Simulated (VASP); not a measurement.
# CsLi2GaN2 (P6/mmm) in VASP: single point with PBE

Aim: the single point of CsLi2GaN2 with PBE.

All numbers are computed with VASP 6.6.1; they aren't measurements. Logs are shortened: lines on timing, memory, paths and dates and some standing lists are left out, and cuts for length are marked.

### Step 1. The cell of the first run

Symmetry: P6/mmm, No. 191, hexagonal system. Conventional cell: a = 4.847 Å, b = 4.847 Å, c = 5.400 Å, α = 90.00°, β = 90.00°, γ = 120.00°. Cs (site symmetry 6/mmm) has 2 Ga at 2.70 Å and 6 Li at 2.80 Å within 3.6 Å. Within 3.6 Å of Li (site symmetry -6m2) lie 2 N at 2.70 Å and 3 Cs at 2.80 Å and 3 Li at 2.80 Å. Ga (site symmetry 6/mmm) has 2 Cs at 2.70 Å and 6 N at 2.80 Å within 3.6 Å. Within 3.6 Å of N (site symmetry -6m2) lie 2 Li at 2.70 Å and 3 Ga at 2.80 Å and 3 N at 2.80 Å.

The cell was generated, and may not be a known phase.

### Step 2. Single point, PBE

Contents of INCAR:

```
SYSTEM = CsLi2GaN2
ALGO = Normal
EDIFF = 1E-6
ENCUT = 750
GGA = PE
GGA_COMPAT = .FALSE.
ISIF = 2
ISMEAR = 0
LASPH = .TRUE.
LCHARG = .TRUE.
LELF = .TRUE.
LREAL = .FALSE.
LVHAR = .TRUE.
LWAVE = .FALSE.
NBANDS = 28
NELM = 120
PREC = Accurate
SIGMA = 0.15
```

Contents of KPOINTS:

```
k-points
0
G
  3 3 2
  0 0 0
```

Contents of POSCAR:

```
CsLi2GaN2
1.0
    4.8466678074      0.0000000029      0.0000000000
   -2.4233339062      4.1973374435      0.0000000000
    0.0000000000      0.0000000000      5.3997536096
Cs Li Ga N
1 2 1 2
Direct
    0.0000000000      0.0000000000      0.5000000000
    0.3333333333      0.6666666667      0.5000000000
    0.6666666667      0.3333333333      0.5000000000
    0.0000000000      0.0000000000      0.0000000000
    0.3333333333      0.6666666667      0.0000000000
    0.6666666667      0.3333333333      0.0000000000
```

Potentials or basis: VASP PAW PBE potentials, release 64 (Cs_sv, Li_sv, Ga_d, N).

Run with:

```console
> cat potpaw_PBE.64/Cs_sv/POTCAR potpaw_PBE.64/Li_sv/POTCAR potpaw_PBE.64/Ga_d/POTCAR potpaw_PBE.64/N/POTCAR > POTCAR
> mpirun -np 1 vasp_std > vasp.out
```

OUTCAR:

```text
SYSTEM = CsLi2GaN2
   EDIFF = 1E-6
   ENCUT = 750
   GGA = PE
   ISIF = 2
   ISMEAR = 0
   LASPH = .TRUE.
   LREAL = .FALSE.
   NELM = 120
   PREC = Accurate

 ion  position               nearest neighbor table
   1  0.000  0.000  0.500-   4 2.70   4 2.70   2 2.80   3 2.80   3 2.80   2 2.80   3 2.80   2 2.80

   2  0.333  0.667  0.500-   1 2.80   1 2.80   1 2.80
   3  0.667  0.333  0.500-   1 2.80   1 2.80   1 2.80
   4  0.000  0.000  0.000-   1 2.70   1 2.70
   5  0.333  0.667  0.000-
   6  0.667  0.333  0.000-

  LATTYP: Found a hexagonal cell.
 ALAT       =     4.8466678074
 C/A-ratio  =     1.1141167136

  Lattice vectors:

 A1 = (   4.8466678074,   0.0000000029,   0.0000000000)
 A2 = (  -2.4233339062,   4.1973374435,   0.0000000000)
 A3 = (   0.0000000000,   0.0000000000,   5.3997536096)

Analysis of symmetry for initial positions (statically):
=====================================================================
 Subroutine PRICEL returns:
 Original cell was already a primitive cell.

 Routine SETGRP: Setting up the symmetry group for a
 hexagonal supercell.

 Subroutine GETGRP returns: Found 24 space group operations
 (whereof 24 operations were pure point group operations)
 out of a pool of 24 trial point group operations.

The static configuration has the point symmetry D_6h.

Analysis of symmetry for dynamics (positions and initial velocities):
=====================================================================
 Subroutine PRICEL returns:
 Original cell was already a primitive cell.

 Routine SETGRP: Setting up the symmetry group for a
 hexagonal supercell.

 Subroutine GETGRP returns: Found 24 space group operations
 (whereof 24 operations were pure point group operations)
 out of a pool of 24 trial point group operations.

The dynamic configuration has the point symmetry D_6h.

 Subroutine INISYM returns: Found 24 space group operations
 (whereof 24 operations are pure point group operations),
 and found     1 'primitive' translations

----------------------------------------------------------------------------------------

                                     Primitive cell

  volume of cell :     109.8477

  direct lattice vectors                    reciprocal lattice vectors
     4.846667807  0.000000003  0.000000000     0.206327324  0.119123136  0.000000000
    -2.423333906  4.197337444  0.000000000    -0.000000000  0.238246272  0.000000000
     0.000000000  0.000000000  5.399753610     0.000000000  0.000000000  0.185193635

  length of vectors
     4.846667807  4.846667807  5.399753610     0.238246272  0.238246272  0.185193635

  position of ions in fractional coordinates (direct lattice)
     0.000000000  0.000000000  0.500000000
     0.333333333  0.666666667  0.500000000
     0.666666667  0.333333333  0.500000000
     0.000000000  0.000000000  0.000000000
     0.333333333  0.666666667  0.000000000
     0.666666667  0.333333333  0.000000000

  ion indices of the primitive-cell ions
   primitive index   ion index
                 1           1
                 2           2
                 3           3
                 4           4
                 5           5
                 6           6

----------------------------------------------------------------------------------------

 KPOINTS: k-points

Automatic generation of k-mesh.
 Grid dimensions read from file:
 generate k-points for:    3    3    2

 Generating k-lattice:

  Cartesian coordinates                     Fractional coordinates (reciprocal lattice)
     0.068775775  0.039707712  0.000000000     0.333333333 -0.000000000  0.000000000
    -0.000000000  0.079415424  0.000000000    -0.000000000  0.333333333  0.000000000
     0.000000000  0.000000000  0.092596818     0.000000000  0.000000000  0.500000000

  Length of vectors
     0.079415424  0.079415424  0.092596818

  Shift w.r.t. Gamma in fractional coordinates (k-lattice)
     0.000000000  0.000000000  0.000000000

 Subroutine IBZKPT returns following result:
 ===========================================

 Found      6 irreducible k-points:

 Following reciprocal coordinates:
            Coordinates               Weight
  0.000000  0.000000  0.000000      1.000000
  0.333333  0.000000  0.000000      6.000000
  0.333333  0.333333  0.000000      2.000000
  0.000000  0.000000  0.500000      1.000000
  0.333333  0.000000  0.500000      6.000000
  0.333333  0.333333  0.500000      2.000000
   k-points           NKPTS =      6   k-points in BZ     NKDIM =      6   number of bands    NBANDS=     28
   number of dos      NEDOS =    301   number of ions     NIONS =      6
   total plane-waves  NPLWV = 110592
   dimension x,y,z NGX =    48 NGY =   48 NGZ =   48
   dimension x,y,z NGXF=    96 NGYF=   96 NGZF=   96
   ions per type =               1   2   1   2
   NGX,Y,Z   is equivalent  to a cutoff of  16.46, 16.46, 14.78 a.u.
   NGXF,Y,Z  is equivalent  to a cutoff of  32.93, 32.93, 29.56 a.u.
 SYSTEM =  CsLi2GaN2
   PREC   = accura    normal or accurate (medium, high low for compatibility)
   ISTART =      0    job   : 0-new  1-cont  2-samecut
   ICHARG =      2    charge: 1-file 2-atom 10-const
   ISPIN  =      1    spin polarized calculation?
   LNONCOLLINEAR =      F non collinear calculations
   LSORBIT =      F    spin-orbit coupling
   LASPH  =      T    aspherical Exc in radial PAW
   ENCUT  =  750.0 eV  55.12 Ry    7.42 a.u.  10.82 10.82 12.06*2*pi/ulx,y,z
   NELM   =    120;   NELMIN=  2; NELMDL= -5     # of ELM steps
   EDIFF  = 0.1E-05   stopping-criterion for ELM
   LREAL  =      F    real-space projection
   EDIFFG = 0.1E-04   stopping-criterion for IOM
   NSW    =      0    number of steps for IOM
   IBRION =     -1    ionic relax: 0-MD 1-quasi-New 2-CG
   NFREE  =      0    steps in history (QN), initial steepest desc. (CG)
   ISIF   =      2    stress and relaxation
   ISYM   =      2    0-nonsym 1-usesym 2-fastsym
   POTIM  = 0.5000    time-step for ionic-motion
   TEBEG  =    0.0;   TEEND  =   0.0 temperature during run
   PSTRESS=    0.0 pullay stress
   NELECT =      38.0000    total number of electrons
   NUPDOWN=      -1.0000    fix difference up-down
   EMIN   =  10.00;   EMAX   =-10.00  energy-range for DOS
   EFERMI =   0.00;   METHOD = LEGACY
   ISMEAR =     0;   SIGMA  =   0.15  broadening in eV -4-tet -1-fermi 0-gaus
   EFERMI_NEDOS =   21; number of points for ismear=-14 and -15
   IALGO  =     38    algorithm
   IMIX   =      4    mixing-type and parameters
     AMIX     =   0.40;   BMIX     =  1.00
     AMIX_MAG =   1.60;   BMIX_MAG =  1.00
  volume/ion in A,a.u.               =      18.31       123.55
  Fermi-wavevector in a.u.,A,eV,Ry     =   1.149227  2.171723 17.969511  1.320722
  Thomas-Fermi vector in A             =   2.285897
   LORBIT       =      0    0 simple, 1 ext, 2 COOP (PROOUT), +10 PAW based schemes
   GGA     = PE    functional components
   LHFCALC =     F    Hartree Fock is set to
   AEXX    =    0.0000 exact exchange contribution
   IVDW    =     0    specifies the selected vdW correction
   LEPSILON=     F    determine dielectric tensor
   LRPA    =     F    only Hartree local field effects (RPA)
 non-spin polarized calculation
 Gauss-broadening in eV      SIGMA  =   0.15
  energy-cutoff  :      750.00
  volume of cell :      109.85
 maximum number of plane-waves:      5160
 NGX is ok and might be reduce to    48

 number of electron      38.0000000 magnetization

 Free energy of the ion-electron system (eV)
  ---------------------------------------------------
  ext. energy  EPLUGINS =         0.00000000
  ---------------------------------------------------
  free energy    TOTEN  =       -13.36672536 eV

  energy without entropy =      -13.29310724  energy(sigma->0) =      -13.32991630

 E-fermi :   3.1396     XC(G=0):  -9.2768

 val. band max:        3.0780393141   @ k =   0.0000   0.0000   0.5000
 cond. band min:       3.1552951512   @ k =   0.0000   0.0000   0.5000
 fundamental gap:      0.0772558371
 Fermi energy:         3.1396009033

 k-point     1 :       0.0000    0.0000    0.0000
  band No.  band energies     occupation
      1     -44.7174      2.00000
      2     -44.6919      2.00000
      3     -20.8064      2.00000
      4     -12.2667      2.00000
      5     -12.1594      2.00000
      6     -12.1594      2.00000
[... 20 lines left out ...]
     27       8.1177      0.00000
     28       8.6641      0.00000

 k-point     2 :       0.3333    0.0000    0.0000
  band No.  band energies     occupation
      1     -44.7120      2.00000
      2     -44.6972      2.00000
      3     -20.7973      2.00000
      4     -12.2567      2.00000
      5     -12.1609      2.00000
      6     -12.1597      2.00000
[... 20 lines left out ...]
     27       8.1975      0.00000
     28       8.3597      0.00000

 k-point     3 :       0.3333    0.3333    0.0000
  band No.  band energies     occupation
      1     -44.7046      2.00000
      2     -44.7046      2.00000
      3     -20.7927      2.00000
      4     -12.2521      2.00000
      5     -12.1607      2.00000
      6     -12.1607      2.00000
[... 20 lines left out ...]
     27       8.0086      0.00000
     28       8.0862      0.00000

 k-point     4 :       0.0000    0.0000    0.5000
  band No.  band energies     occupation
      1     -44.7174      2.00000
      2     -44.6919      2.00000
      3     -20.7794      2.00000
      4     -12.4597      2.00000
      5     -12.1690      2.00000
      6     -12.1690      2.00000
[... 20 lines left out ...]
     27       6.7244      0.00000
     28      11.5754      0.00000

 k-point     5 :       0.3333    0.0000    0.5000
  band No.  band energies     occupation
      1     -44.7120      2.00000
      2     -44.6972      2.00000
      3     -20.7707      2.00000
      4     -12.4576      2.00000
      5     -12.1714      2.00000
      6     -12.1696      2.00000
[... 20 lines left out ...]
     27       8.5117      0.00000
     28       8.8881      0.00000

 k-point     6 :       0.3333    0.3333    0.5000
  band No.  band energies     occupation
      1     -44.7046      2.00000
      2     -44.7046      2.00000
      3     -20.7664      2.00000
      4     -12.4566      2.00000
      5     -12.1712      2.00000
      6     -12.1712      2.00000
[... 20 lines left out ...]
     27       8.0850      0.00000
     28       8.0850      0.00000

------------------------ aborting loop because EDIFF is reached ----------------------------------------

  FORCE on cell =-STRESS in cart. coord.  units (eV):
  Direction    XX          YY          ZZ          XY          YZ          ZX
  --------------------------------------------------------------------------------------
  -------------------------------------------------------------------------------------
  Total       -0.1404855     -0.1404855      0.5536210     -0.0000000      0.0000000     -0.0000000
  in kB       -2.0490426     -2.0490426      8.0748052     -0.0000000      0.0000000     -0.0000000
  external PRESSURE =       1.3255733 kB  Pullay stress =       0.0000000 kB

 VOLUME and BASIS-vectors are now :
 -----------------------------------------------------------------------------
  energy-cutoff  :      750.00
  volume of cell :      109.85
      direct lattice vectors                 reciprocal lattice vectors
     4.846667807  0.000000003  0.000000000     0.206327324  0.119123136  0.000000000
    -2.423333906  4.197337444  0.000000000    -0.000000000  0.238246272  0.000000000
     0.000000000  0.000000000  5.399753610     0.000000000  0.000000000  0.185193635

 POSITION                                       TOTAL-FORCE (eV/Angst)
 -----------------------------------------------------------------------------------
      0.00000      0.00000      2.69988         0.000000     -0.000000     -0.000000
     -0.00000      2.79822      2.69988        -0.000000     -0.000000     -0.000000
      2.42333      1.39911      2.69988         0.000000      0.000000     -0.000000
      0.00000      0.00000      0.00000         0.000000     -0.000000     -0.000000
     -0.00000      2.79822      0.00000        -0.000000      0.000000      0.000000
      2.42333      1.39911      0.00000         0.000000     -0.000000     -0.000000
 -----------------------------------------------------------------------------------
    total drift:                               -0.000000      0.000000      0.000000

  FREE ENERGIE OF THE ION-ELECTRON SYSTEM (eV)
  ---------------------------------------------------
  free  energy   TOTEN  =       -13.3667253620 eV

  energy  without entropy=      -13.2931072363  energy(sigma->0) =      -13.32991630
```

It took 68 s on 1 thread of Intel Xeon 8481C, shared host; peak memory 0.34 GiB.

Results:

```
Free energy            : -13.3667 eV
Pressure               : 0.1 GPa
Band gap on the k mesh : zero (bands 19 and 20 overlap by 0.77 eV)
```

Stress tensor (GPa, compression positive):
```
-0.20  0.00  0.00
 0.00 -0.20  0.00
 0.00  0.00  0.81
```

Caveat: the k points lie up to 0.58 Å⁻¹ apart, too coarse for converged energies and pressures of a metal; spin-orbit coupling is left out, which moves the levels of the heavy elements.

The gap in the log of VASP goes by the Fermi energy; the results here count the filled bands.